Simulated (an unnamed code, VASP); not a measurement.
**One calculation of SnSe2, two programs**

```xyz
3
Lattice="3.8181 0.0000 0.0000 -1.9091 3.3066 0.0000 0.0000 0.0000 6.1421" Properties=species:S:1:pos:R:3 pbc="T T T"
Sn    0.0000    0.0000    0.0000
Se    0.0000    2.2044    1.5866
Se    1.9091    1.1022    4.5555
```

Alike in both runs: functional PBEsol; k mesh 12 × 12 × 4; no spin polarisation.

The unnamed code relaxed the structure, and its values are those at the end. VASP's run is a single point on that final structure, the one shown.

|  | VASP | unnamed code |
| --- | --- | --- |
| version | VASP 6.6.1 | unnamed code |
| potentials or method | VASP PAW PBE potentials, release 64 (Sn_d, Se), cutoff 520 eV | plane waves, PAW |
| occupations | gaussian, width 0.01 eV | fixed |
| valence electrons in the cell | 26 | 46 |

The unnamed code gave:

```
pressure (GPa)                     : 0.0
rms of the force components (eV/Å) : 0.001
```

Problem. Estimate VASP's values.

Solution. Pressure (GPa): 0.1; rms of the force components (eV/Å): 0.010.

VASP's potentials were made for PBE, not for PBEsol. VASP's potentials hold 26 valence electrons a cell and the unnamed code's 46, so a difference there can come from the potentials and not from the codes. The unnamed code's warnings: metallic iterate.
